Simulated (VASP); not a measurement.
# Ge2Rh (P6/mmm) in VASP: notebook, part 2 of 2

VASP 6.6.1.

## 3. Relaxation of cell and atoms, PBE

This run uses another cell than the first one, of 16.27 Å³/atom.

INCAR reads:

```
SYSTEM = Ge2Rh
  PREC = Accurate
  ENCUT = 500
  EDIFF = 1E-7
  ISMEAR = 0
  SIGMA = 0.1
  LREAL = .FALSE.
  LASPH = .TRUE.
  NELM = 120
  ALGO = Normal
  ISIF = 3
  LWAVE = .FALSE.
  LCHARG = .FALSE.
  GGA = PE
  IBRION = 2
  NSW = 90
  EDIFFG = -0.04
  GGA_COMPAT = .FALSE.
  NELMIN = 4
```

KPOINTS reads:

```
Automatic mesh
0
G
  6 6 6
  0 0 0
```

POSCAR reads:

```
Ge2Rh
1.0
    4.5868107701      0.0000000000      0.0000000000
   -2.2934053850      3.9722946492      0.0000000000
    0.0000000000      0.0000000000      2.6793717836
Ge Rh
2 1
Direct
    0.3333333333      0.6666666667      0.5000000000
    0.6666666667      0.3333333333      0.5000000000
    0.0000000000      0.0000000000      0.0000000000
```

Potentials or basis: VASP PAW PBE potentials, release 64 (Ge_d, Rh_pv).

Command:

```
> cat potpaw_PBE.64/Ge_d/POTCAR potpaw_PBE.64/Rh_pv/POTCAR > POTCAR
> mpirun -np 1 vasp_std > vasp.out
```

OUTCAR:

```text
SYSTEM = Ge2Rh
   PREC = Accurate
   ENCUT = 500
   EDIFF = 1E-7
   ISMEAR = 0
   LREAL = .FALSE.
   LASPH = .TRUE.
   NELM = 120
   ISIF = 3
   GGA = PE
   IBRION = 2
   NSW = 90
   EDIFFG = -0.04
   NELMIN = 4

 ion  position               nearest neighbor table
   1  0.333  0.667  0.500-   2 2.65   2 2.65   2 2.65   3 2.97   3 2.97   3 2.97   3 2.97   3 2.97
                             3 2.97
   2  0.667  0.333  0.500-   1 2.65   1 2.65   1 2.65   3 2.97   3 2.97   3 2.97   3 2.97   3 2.97
                             3 2.97
   3  0.000  0.000  0.000-   1 2.97   2 2.97   1 2.97   2 2.97   1 2.97   1 2.97   2 2.97   2 2.97
                             2 2.97   2 2.97   1 2.97   1 2.97

  LATTYP: Found a hexagonal cell.
 ALAT       =     4.5868107701
 C/A-ratio  =     0.5841470071

  Lattice vectors:

 A1 = (   4.5868107701,   0.0000000000,   0.0000000000)
 A2 = (  -2.2934053850,   3.9722946492,   0.0000000000)
 A3 = (   0.0000000000,   0.0000000000,   2.6793717836)

Analysis of symmetry for initial positions (statically):
=====================================================================
 Subroutine PRICEL returns:
 Original cell was already a primitive cell.

 Routine SETGRP: Setting up the symmetry group for a
 hexagonal supercell.

 Subroutine GETGRP returns: Found 24 space group operations
 (whereof 24 operations were pure point group operations)
 out of a pool of 24 trial point group operations.

The static configuration has the point symmetry D_6h.

Analysis of symmetry for dynamics (positions and initial velocities):
=====================================================================
 Subroutine PRICEL returns:
 Original cell was already a primitive cell.

 Routine SETGRP: Setting up the symmetry group for a
 hexagonal supercell.

 Subroutine GETGRP returns: Found 24 space group operations
 (whereof 24 operations were pure point group operations)
 out of a pool of 24 trial point group operations.

[... 130 lines left out ...]
   IVDW    =     0    specifies the selected vdW correction
   LEPSILON=     F    determine dielectric tensor
   LRPA    =     F    only Hartree local field effects (RPA)
 conjugate gradient relaxation of ions
 non-spin polarized calculation
 Gauss-broadening in eV      SIGMA  =   0.10
  energy-cutoff  :      500.00
  volume of cell :       48.82
 maximum number of plane-waves:      1263
 NGX is ok and might be reduce to    36

--------------------------------------- Ionic step        1  -------------------------------------------

 number of electron      42.9999989 magnetization

 Free energy of the ion-electron system (eV)
  ---------------------------------------------------
  ext. energy  EPLUGINS =         0.00000000
  ---------------------------------------------------
  free energy    TOTEN  =       -15.45246280 eV

  energy without entropy =      -15.42659984  energy(sigma->0) =      -15.43953132

------------------------ aborting loop because EDIFF is reached ----------------------------------------

  FORCE on cell =-STRESS in cart. coord.  units (eV):
  Direction    XX          YY          ZZ          XY          YZ          ZX
  --------------------------------------------------------------------------------------
  -------------------------------------------------------------------------------------
  Total       -0.3772577     -0.3772577      1.9565812     -0.0000000     -0.0000000      0.0000000
  in kB      -12.3812211    -12.3812211     64.2130360     -0.0000000     -0.0000000      0.0000000
  external PRESSURE =      13.1501980 kB  Pullay stress =       0.0000000 kB
[... 246 lines left out ...]
--------------------------------------- Ionic step        8  -------------------------------------------

 number of electron      43.0000027 magnetization

 Free energy of the ion-electron system (eV)
  ---------------------------------------------------
  ext. energy  EPLUGINS =         0.00000000
  ---------------------------------------------------
  free energy    TOTEN  =       -15.50918714 eV

  energy without entropy =      -15.49033086  energy(sigma->0) =      -15.49975900

 E-fermi :   8.6637     XC(G=0): -12.2733

 val. band max:        8.5722952711   @ k =   0.1667  -0.0000   0.3333
 cond. band min:       8.6677390490   @ k =   0.0000   0.0000   0.3333
 fundamental gap:      0.0954437780
 Fermi energy:         8.6636595121

 k-point     1 :       0.0000    0.0000    0.0000
  band No.  band energies     occupation
      1     -37.2735      2.00000
      2     -37.2735      2.00000
      3     -37.0350      2.00000
      4     -16.3893      2.00000
      5     -16.2876      2.00000
      6     -16.2876      2.00000
[... 661 lines left out ...]
     24      10.0466      0.00000
     25      12.7785      0.00000

 [... further k-points ...]

------------------------ aborting loop because EDIFF is reached ----------------------------------------

  FORCE on cell =-STRESS in cart. coord.  units (eV):
  Direction    XX          YY          ZZ          XY          YZ          ZX
  --------------------------------------------------------------------------------------
  -------------------------------------------------------------------------------------
  Total       -0.0138156     -0.0138156      0.0377944     -0.0000000     -0.0000000     -0.0000000
  in kB       -0.4486614     -0.4486614      1.2273721     -0.0000000     -0.0000000     -0.0000000
  external PRESSURE =       0.1100164 kB  Pullay stress =       0.0000000 kB
[... 18 lines left out ...]
  FREE ENERGIE OF THE ION-ELECTRON SYSTEM (eV)
  ---------------------------------------------------
  free  energy   TOTEN  =       -15.5091871373 eV

  energy  without entropy=      -15.4903308601  energy(sigma->0) =      -15.49975900

 reached required accuracy - stopping structural energy minimisation
```

OSZICAR:

```text
N       E                     dE             d eps       ncg     rms          rms(c)
DAV:   1     0.371342245285E+03    0.37134E+03   -0.22766E+04  1744   0.445E+03
[... 82 lines left out ...]
DAV:   1    -0.155288464639E+02   -0.20207E-01   -0.37629E-01  1499   0.664E+00    0.958E-01
DAV:   2    -0.155196831517E+02    0.91633E-02   -0.19249E-01  1474   0.294E+00    0.672E-01
DAV:   3    -0.155110121521E+02    0.86710E-02   -0.64844E-02  1520   0.149E+00    0.285E-01
DAV:   4    -0.155092584610E+02    0.17537E-02   -0.54624E-03  1723   0.752E-01    0.795E-02
DAV:   5    -0.155091923862E+02    0.66075E-04   -0.61051E-04  1657   0.243E-01    0.299E-02
DAV:   6    -0.155091868679E+02    0.55183E-05   -0.99028E-05  1617   0.728E-02    0.105E-02
DAV:   7    -0.155091872005E+02   -0.33261E-06   -0.56988E-06  1507   0.182E-02    0.243E-03
DAV:   8    -0.155091871373E+02    0.63265E-07   -0.18515E-07  1134   0.409E-03
   8 F= -.15509187E+02 E0= -.15499759E+02  d E =-.547673E-03
```

It took 2.6 min on 1 thread of AMD EPYC 7R43 (Zen 3), shared host; peak memory 0.15 GiB.

What came out:

- Free energy: -15.5092 eV
- Relaxed volume: 16.45 Å³/atom
- Relaxed cell: a = 4.496 Å, b = 4.496 Å, c = 2.818 Å, α = 90.00°, β = 90.00°, γ = 120.00°
- Space group after relaxing (to 0.1 Å): P6/mmm (No. 191)
- Energy gained by relaxing: 18.9 meV/atom
- Ionic steps: 8
- Pressure after relaxing: 0.0 GPa
- Band gap on the k mesh: zero (an odd number of electrons rules out a gap without spin polarisation)

Stress tensor (GPa, compression positive):
```
-0.04  0.00  0.00
 0.00 -0.04  0.00
 0.00  0.00  0.12
```

The path:
```
step  energy change (eV)  largest force (eV/Å)  pressure (GPa)  volume (Å³)
   1              0.0000                0.0000            1.32        48.82
   2             -0.0404                0.0000           -0.75        49.75
   3             -0.0477                0.0000           -1.85        50.21
   4             -0.0481                0.0000           -2.13        50.34
   5             -0.0517                0.0000            1.11        48.93
   6             -0.0562                0.0000           -0.33        49.51
   7             -0.0562                0.0000           -0.39        49.53
   8             -0.0567                0.0000            0.01        49.34
```

Final structure:
```cif
data_structure
_symmetry_space_group_name_H-M 'P 1'
_symmetry_Int_Tables_number 1
_cell_length_a 4.4958
_cell_length_b 4.4958
_cell_length_c 2.8185
_cell_angle_alpha 90.000
_cell_angle_beta 90.000
_cell_angle_gamma 120.000
_cell_volume 49.34
loop_
_atom_site_label
_atom_site_type_symbol
_atom_site_fract_x
_atom_site_fract_y
_atom_site_fract_z
_atom_site_occupancy
Ge1 Ge 0.33333 0.66667 0.50000 1
Ge2 Ge 0.66667 0.33333 0.50000 1
Rh1 Rh 0.00000 0.00000 0.00000 1
```

Levels at points of the mesh, in eV from the Fermi level:
| k point | band 17 | band 18 | band 19 | band 20 | band 21 | band 22 | band 23 | band 24 | band 25 |
| --- | --- | --- | --- | --- | --- | --- | --- | --- | --- |
| (0.00, 0.00, 0.00) | -4.98 | -3.54 | -0.72 | -0.72 | -0.20 | -0.20 | 0.95 | 0.95 | 3.68 |
| (0.50, 0.00, 0.00) | -4.51 | -2.72 | -2.37 | -0.94 | -0.74 | -0.28 | 4.27 | 6.23 | 7.07 |
| (0.00, 0.00, 0.50) | -3.48 | -2.11 | -2.11 | -1.67 | -0.89 | -0.89 | -0.18 | 0.92 | 6.05 |
| (0.50, 0.00, 0.50) | -4.55 | -4.41 | -1.62 | -1.26 | -1.11 | 0.21 | 1.02 | 1.04 | 3.61 |

Caveat: the k points lie up to 0.37 Å⁻¹ apart in the final cell, too coarse for converged energies and pressures of a metal; an odd number of electrons without spin polarisation forces a metal; a magnetic or distorted state may lie lower.

## 4. Single point, PBE

This run uses another cell than the first one, of 15.10 Å³/atom.

INCAR reads:

```
SYSTEM = Ge2Rh
PREC = Accurate ; ENCUT = 500
EDIFF = 1E-6 ; ISMEAR = 0
SIGMA = 0.1 ; LREAL = .FALSE.
LASPH = .TRUE. ; NELM = 120
ALGO = Normal ; ISIF = 2
LWAVE = .FALSE. ; LCHARG = .FALSE.
GGA = PE ; NBANDS = 28
GGA_COMPAT = .FALSE.
```

KPOINTS reads:

```
regular mesh
0
G
  6 6 4
  0 0 0
```

POSCAR reads:

```
Ge2Rh
1.0
    3.6455405435      0.0000000000      0.0000000000
   -1.8227702717      3.1571307212      0.0000000000
    0.0000000000      0.0000000000      3.9362148725
Ge Rh
2 1
Direct
    0.3333333333      0.6666666667      0.5000000000
    0.6666666667      0.3333333333      0.5000000000
    0.0000000000      0.0000000000      0.0000000000
```

Command:

```
> cat potpaw_PBE.64/Ge_d/POTCAR potpaw_PBE.64/Rh_pv/POTCAR > POTCAR
> mpirun -np 1 vasp_std > vasp.out
```

It took 34 s on 1 thread of Intel Xeon (Emerald Rapids), shared host; peak memory 0.17 GiB.

The run converged. Its results:

- Free energy: -12.5558 eV
- Pressure: 37.9 GPa
- Band gap on the k mesh: zero (an odd number of electrons rules out a gap without spin polarisation)

Stress tensor (GPa, compression positive):
```
55.89  0.00  0.00
 0.00 55.89  0.00
 0.00  0.00  2.07
```

Levels at points of the mesh, in eV from the Fermi level:
```tsv
k point	band 19	band 20	band 21	band 22	band 23	band 24
(0.00, 0.00, 0.00)	-1.60	-1.60	0.32	0.32	0.84	1.76
(0.50, 0.00, 0.00)	-1.84	-0.95	-0.72	1.07	1.22	3.20
(0.00, 0.00, 0.50)	-2.00	-1.89	-1.89	-1.62	1.78	5.05
(0.50, 0.00, 0.50)	-1.26	-0.87	-0.49	0.32	0.48	0.52
```

Caveat: the k points lie up to 0.40 Å⁻¹ apart, too coarse for converged energies and pressures of a metal; an odd number of electrons without spin polarisation forces a metal; a magnetic or distorted state may lie lower.

## 5. Overview

| task | cell | k mesh | gap on the mesh (eV) | pressure (GPa) |
| --- | --- | --- | --- | --- |
| single point | a = 4.499, b = 4.499, c = 2.821 Å, angles 90.0, 90.0, 120.0°, 3 atoms | 6 × 6 × 6 | none | -0.1 |
| relaxation of cell and atoms | relaxed from a = 4.587, b = 4.587, c = 2.679 Å, angles 90.0, 90.0, 120.0°, 3 atoms | 6 × 6 × 6 | none | 0.0 |
| single point | a = 3.646, b = 3.646, c = 3.936 Å, angles 90.0, 90.0, 120.0°, 3 atoms | 6 × 6 × 4 | none | 37.9 |

Alike in all rows: level PBE; potentials or basis VASP PAW PBE potentials, release 64 (Ge_d, Rh_pv); no spin polarisation; cutoff (eV) 500; smearing gaussian 0.1 eV.

Caveats: all runs use coarse meshes; an odd number of electrons without spin polarisation forces a metal; a magnetic or distorted state may lie lower.

Absolute energies hang on the potentials; compare differences alone.

The gap in the log of VASP goes by the Fermi energy; the results here count the filled bands.